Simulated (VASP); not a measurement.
# MgO (Fm-3m) in VASP: further runs

The runs below take MgO through elastic constants, with LDA.

Program: VASP 6.6.1. These are calculated values, not measurements. Logs are shortened: lines on timing, memory, paths and dates and some standing lists are left out, and cuts for length are marked.

## Step 1: The cell of the first run

The structure is cubic, space group Fm-3m (No. 225). Conventional cell: a = 4.057 Å, b = 4.057 Å, c = 4.057 Å, α = 90.00°, β = 90.00°, γ = 90.00°. Mg (site symmetry m-3m) has 6 O at 2.03 Å within 2.7 Å. O (site symmetry m-3m) has 6 Mg at 2.03 Å within 2.7 Å.

## Step 2: Elastic constants, LDA

INCAR reads:

```
PREC = Accurate ; ENCUT = 600
EDIFF = 1E-8 ; ISMEAR = 0
SIGMA = 0.01 ; LREAL = F
LASPH = T ; NELM = 60
ALGO = Normal ; ISIF = 3
LWAVE = F ; LCHARG = F
GGA = CA ; NBANDS = 11
IBRION = 6 ; NFREE = 2
POTIM = 0.015 ; NSW = 1
```

KPOINTS reads:

```
regular mesh
0
Gamma
  10 10 10
```

POSCAR reads:

```
MgO
1.0
    0.0000000000      2.0285805138      2.0285805138
    2.0285805138      0.0000000000      2.0285805138
    2.0285805138      2.0285805138      0.0000000000
Mg O
1 1
Direct
    0.0000000000      0.0000000000      0.0000000000
    0.5000000000      0.5000000000      0.5000000000
```

Potentials or basis: VASP PAW LDA potentials, release 64 (Mg, O).

Started as:

```sh
$ cat potpaw_LDA.64/Mg/POTCAR potpaw_LDA.64/O/POTCAR > POTCAR
$ mpirun -np 1 vasp_std > vasp.out
```

OUTCAR:

```text
PREC = Accurate
   ENCUT = 600
   EDIFF = 1E-8
   ISMEAR = 0
   LREAL = F
   LASPH = T
   NELM = 60
   ISIF = 3
   GGA = CA
   IBRION = 6
   NFREE = 2
   POTIM = 0.015
   NSW = 1

 ion  position               nearest neighbor table
   1  0.000  0.000  0.000-   2 2.03   2 2.03   2 2.03   2 2.03   2 2.03   2 2.03
   2  0.500  0.500  0.500-   1 2.03   1 2.03   1 2.03   1 2.03   1 2.03   1 2.03

  LATTYP: Found a face centered cubic cell.
 ALAT       =     4.0571610276

  Lattice vectors:

 A1 = (   0.0000000000,   2.0285805138,   2.0285805138)
 A2 = (   2.0285805138,   0.0000000000,   2.0285805138)
 A3 = (   2.0285805138,   2.0285805138,   0.0000000000)

Analysis of symmetry for initial positions (statically):
=====================================================================
 Subroutine PRICEL returns:
 Original cell was already a primitive cell.

 Routine SETGRP: Setting up the symmetry group for a
 face centered cubic supercell.

 Subroutine GETGRP returns: Found 48 space group operations
 (whereof 48 operations were pure point group operations)
 out of a pool of 48 trial point group operations.

The static configuration has the point symmetry O_h .

Analysis of symmetry for dynamics (positions and initial velocities):
=====================================================================
 Subroutine PRICEL returns:
 Original cell was already a primitive cell.

 Routine SETGRP: Setting up the symmetry group for a
 face centered cubic supercell.

 Subroutine GETGRP returns: Found 48 space group operations
 (whereof 48 operations were pure point group operations)
 out of a pool of 48 trial point group operations.

The dynamic configuration has the point symmetry O_h .

 Subroutine INISYM returns: Found 48 space group operations
 (whereof 48 operations are pure point group operations),
 and found     1 'primitive' translations

----------------------------------------------------------------------------------------

                                     Primitive cell

  volume of cell :      16.6958

  direct lattice vectors                    reciprocal lattice vectors
     0.000000000  2.028580514  2.028580514    -0.246477769  0.246477769  0.246477769
     2.028580514  0.000000000  2.028580514     0.246477769 -0.246477769  0.246477769
     2.028580514  2.028580514  0.000000000     0.246477769  0.246477769 -0.246477769

  length of vectors
     2.868846075  2.868846075  2.868846075     0.426912019  0.426912019  0.426912019

  position of ions in fractional coordinates (direct lattice)
     0.000000000  0.000000000  0.000000000
     0.500000000  0.500000000  0.500000000

  ion indices of the primitive-cell ions
   primitive index   ion index
                 1           1
                 2           2

----------------------------------------------------------------------------------------

 KPOINTS: regular mesh

Automatic generation of k-mesh.
 Grid dimensions read from file:
 generate k-points for:   10   10   10

 Generating k-lattice:

  Cartesian coordinates                     Fractional coordinates (reciprocal lattice)
    -0.024647777  0.024647777  0.024647777     0.100000000  0.000000000  0.000000000
     0.024647777 -0.024647777  0.024647777     0.000000000  0.100000000  0.000000000
     0.024647777  0.024647777 -0.024647777     0.000000000  0.000000000  0.100000000

  Length of vectors
     0.042691202  0.042691202  0.042691202

  Shift w.r.t. Gamma in fractional coordinates (k-lattice)
     0.000000000  0.000000000  0.000000000

 Subroutine IBZKPT returns following result:
 ===========================================

 Found     47 irreducible k-points:

 Following reciprocal coordinates:
            Coordinates               Weight
  0.000000  0.000000  0.000000      1.000000
  0.100000  0.000000  0.000000      8.000000
  0.200000  0.000000  0.000000      8.000000
  0.300000  0.000000  0.000000      8.000000
  0.400000  0.000000  0.000000      8.000000
  0.500000  0.000000  0.000000      4.000000
[... 16 lines left out ...]
  0.300000  0.300000  0.000000      6.000000
  0.400000  0.300000  0.000000     24.000000
 [... further k-points ...]
[... 32 lines left out ...]
   EFERMI =   0.00;   METHOD = LEGACY
   ISMEAR =     0;   SIGMA  =   0.01  broadening in eV -4-tet -1-fermi 0-gaus
   EFERMI_NEDOS =   21; number of points for ismear=-14 and -15
   IALGO  =     38    algorithm
   IMIX   =      4    mixing-type and parameters
     AMIX     =   0.40;   BMIX     =  1.00
     AMIX_MAG =   1.60;   BMIX_MAG =  1.00
  volume/ion in A,a.u.               =       8.35        56.33
  Fermi-wavevector in a.u.,A,eV,Ry     =   1.281059  2.420851 22.328698  1.641113
  Thomas-Fermi vector in A             =   2.413451
   LORBIT       =      0    0 simple, 1 ext, 2 COOP (PROOUT), +10 PAW based schemes
   GGA     = CA    functional components
   LHFCALC =     F    Hartree Fock is set to
   AEXX    =    0.0000 exact exchange contribution
   IVDW    =     0    specifies the selected vdW correction
   LEPSILON=     F    determine dielectric tensor
   LRPA    =     F    only Hartree local field effects (RPA)
 finite differences with symmetry
 non-spin polarized calculation
 Gauss-broadening in eV      SIGMA  =   0.01
  energy-cutoff  :      600.00
  volume of cell :       16.70
 maximum number of plane-waves:       568
   NGX = 11   NGY = 11   NGZ = 11

--------------------------------------- Ionic step        1  -------------------------------------------

 number of electron       7.9999998 magnetization

 Free energy of the ion-electron system (eV)
  ---------------------------------------------------
  ext. energy  EPLUGINS =         0.00000000
  ---------------------------------------------------
  free energy    TOTEN  =       -13.40384124 eV

  energy without entropy =      -13.40384124  energy(sigma->0) =      -13.40384124

------------------------ aborting loop because EDIFF is reached ----------------------------------------

  FORCE on cell =-STRESS in cart. coord.  units (eV):
  Direction    XX          YY          ZZ          XY          YZ          ZX
  --------------------------------------------------------------------------------------
  -------------------------------------------------------------------------------------
  Total        1.3525066      1.3525066      1.3525066      0.0000000      0.0000000      0.0000000
  in kB      129.7906020    129.7906020    129.7906020      0.0000000      0.0000000      0.0000000
  external PRESSURE =     129.7906020 kB  Pullay stress =       0.0000000 kB
[... 89 lines left out ...]
  FREE ENERGIE OF THE ION-ELECTRON SYSTEM (eV)
  ---------------------------------------------------
  free  energy   TOTEN  =       -13.3778339773 eV

  energy  without entropy=      -13.3778339773  energy(sigma->0) =      -13.37783398

[... ionic steps 4 to 14 ...]

--------------------------------------- Ionic step       15  -------------------------------------------

 number of electron       7.9999998 magnetization

------------------------ aborting loop because EDIFF is reached ----------------------------------------
[... 67 lines left out ...]
--------------------------------------- Ionic step       17  -------------------------------------------

 number of electron       7.9999999 magnetization

 Free energy of the ion-electron system (eV)
  ---------------------------------------------------
  ext. energy  EPLUGINS =         0.00000000
  ---------------------------------------------------
  free energy    TOTEN  =       -13.40289099 eV

  energy without entropy =      -13.40289099  energy(sigma->0) =      -13.40289099

 E-fermi :   3.8673     XC(G=0): -12.1448

 val. band max:        3.7863233726   @ k =   0.0000   0.0000   0.0000
 cond. band min:       9.6211803209   @ k =   0.0000   0.0000   0.0000
 fundamental gap:      5.8348569483
 Fermi energy:         3.8673244505

 k-point     1 :       0.0000    0.0000    0.0000
  band No.  band energies     occupation
      1     -13.8448      2.00000
      2       3.7860      2.00000
      3       3.7863      2.00000
      4       3.7863      2.00000
      5       9.6212      0.00000
      6      19.9208      0.00000
      7      19.9215      0.00000
      8      19.9215      0.00000
      9      24.2495      0.00000
     10      26.0387      0.00000
     11      26.0397      0.00000
[... 309 lines left out ...]
 k-point    24 :       0.4000    0.3000    0.0000
  band No.  band energies     occupation
      1     -12.2648      2.00000
      2      -0.2275      2.00000
      3       2.2828      2.00000
      4       2.5384      2.00000
      5      13.8044      0.00000
      6      14.6024      0.00000
      7      18.3379      0.00000
      8      23.1528      0.00000
      9      23.3859      0.00000
     10      29.7581      0.00000
     11      32.8107      0.00000

 [... further k-points ...]
[... 5 lines left out ...]
  --------------------------------------------------------------------------------------
  -------------------------------------------------------------------------------------
  Total        1.3657122      1.3524949      1.3524949      0.0000000      0.0000000      0.0000000
  in kB      131.0578508    129.7894699    129.7894699      0.0000000      0.0000000      0.0000000
  external PRESSURE =     130.2122635 kB  Pullay stress =       0.0000000 kB
[... 17 lines left out ...]
  FREE ENERGIE OF THE ION-ELECTRON SYSTEM (eV)
  ---------------------------------------------------
  free  energy   TOTEN  =       -13.4028909868 eV

  energy  without entropy=      -13.4028909868  energy(sigma->0) =      -13.40289099

 INTERNAL STRAIN TENSORS FROM STRAINED CELLS
 ============================================

 INTERNAL STRAIN TENSOR FOR ION    1 for displacements in x,y,z  (eV/Angst):
          X           Y           Z          XY          YZ          ZX
  --------------------------------------------------------------------------------
  x    -0.00000     0.00000    -0.00000     0.00000     0.00000    -0.00000
  y    -0.00000    -0.00000    -0.00000     0.00000     0.00000     0.00000
  z    -0.00000    -0.00000    -0.00000     0.00000    -0.00000    -0.00000

 INTERNAL STRAIN TENSORS FROM DISPLACED ATOMS
 ============================================

 INTERNAL STRAIN TENSOR FOR ION    1 for displacements in x,y,z  (eV/Angst):
          X           Y           Z          XY          YZ          ZX
  --------------------------------------------------------------------------------
  x     0.00000     0.00000     0.00000     0.00000     0.00000     0.00000
  y     0.00000     0.00000     0.00000     0.00000     0.00000     0.00000
  z     0.00000     0.00000     0.00000     0.00000     0.00000     0.00000

 INTERNAL STRAIN TENSOR FOR ION    2 for displacements in x,y,z  (eV/Angst):
          X           Y           Z          XY          YZ          ZX
  --------------------------------------------------------------------------------
  x     0.00000     0.00000     0.00000     0.00000     0.00000     0.00000
  y     0.00000     0.00000     0.00000     0.00000     0.00000     0.00000
  z     0.00000     0.00000     0.00000     0.00000     0.00000     0.00000

 Eigenvectors and eigenvalues of the dynamical matrix
 ----------------------------------------------------

   1 f  =   14.634667 THz    91.952327 2PiTHz  488.159957 cm-1    60.524094 meV
             X         Y         Z           dx          dy          dz
      0.000000  0.000000  0.000000     0.000000    0.630285    0.000000
      2.028581  2.028581  2.028581     0.000000   -0.776364    0.000000
[... 21 lines left out ...]
   6 f/i=    0.004276 THz     0.026869 2PiTHz    0.142645 cm-1     0.017686 meV
             X         Y         Z           dx          dy          dz
      0.000000  0.000000  0.000000     0.000000    0.000000    0.776364
      2.028581  2.028581  2.028581     0.000000    0.000000    0.630285

--------------------------------------------------------------------------------------------------------

 ELASTIC MODULI CONTR FROM IONIC RELAXATION (kBar)
 Direction    XX          YY          ZZ          XY          YZ          ZX
 --------------------------------------------------------------------------------
 XX           0.0000      0.0000      0.0000      0.0000      0.0000      0.0000
 YY           0.0000      0.0000      0.0000      0.0000      0.0000      0.0000
 ZZ           0.0000      0.0000      0.0000      0.0000      0.0000      0.0000
 XY           0.0000      0.0000      0.0000      0.0000      0.0000      0.0000
 YZ           0.0000      0.0000      0.0000      0.0000      0.0000      0.0000
 ZX           0.0000      0.0000      0.0000      0.0000      0.0000      0.0000
 --------------------------------------------------------------------------------

 TOTAL ELASTIC MODULI (kBar)
 Direction    XX          YY          ZZ          XY          YZ          ZX
 --------------------------------------------------------------------------------
 XX        4478.8655   1028.7961   1028.7961      0.0000      0.0000      0.0000
 YY        1028.7961   4478.8655   1028.7961     -0.0000      0.0000     -0.0000
 ZZ        1028.7961   1028.7961   4478.8655      0.0000     -0.0000     -0.0000
 XY           0.0000     -0.0000      0.0000   1669.1956      0.0000      0.0000
 YZ           0.0000      0.0000     -0.0000      0.0000   1669.1956      0.0000
 ZX           0.0000     -0.0000     -0.0000      0.0000      0.0000   1669.1956
 --------------------------------------------------------------------------------
```

Run time: 4.8 min. Hardware: 1 thread of Intel Xeon 8259CL, shared host; peak memory 0.24 GiB.

Results:

* Elastic constants C11, C12, C44: 461, 116, 167 GPa
* Voigt bulk modulus: 231 GPa
* Highest phonon frequency at Γ, LO-TO splitting left out: 488 cm⁻¹

Phonon frequencies in cm⁻¹ (negative: imaginary):
| q point | frequencies |
| --- | --- |
| (0.000, 0.000, 0.000) | 0 0 0 488 488 488 |

Elastic tensor in Voigt notation (GPa, in the Cartesian axes of the cell as first typed):
```
461 116 116   0   0   0
116 461 116   0   0   0
116 116 461   0   0   0
  0   0   0 167   0   0
  0   0   0   0 167   0
  0   0   0   0   0 167
```

Clamped-ion elastic tensor (GPa):
```
461 116 116   0   0   0
116 461 116   0   0   0
116 116 461   0   0   0
  0   0   0 167   0   0
  0   0   0   0 167   0
  0   0   0   0   0 167
```

Note on the elastic constants: the cell is under a pressure of 13.0 GPa, the mean of the first three numbers on the first "in kB" line of OUTCAR. VASP's IBRION = 6 tables leave the pressure out of the nine constants of the upper-left block (C11, C12, …, C33). This is a convention, and it matters only for a stressed cell: the moduli and the test of stability need the slopes of stress against strain, which include it. So 13.0 GPa was added to those nine, and the others, such as C44, are unchanged. That makes C11 461 GPa in place of 448, and the Voigt bulk modulus 231 GPa in place of 218. The table in the OUTCAR excerpt is as VASP printed it.

Caveat: the cell is under stress, which shifts elastic constants.

(Part 1 of 2 ends here.)
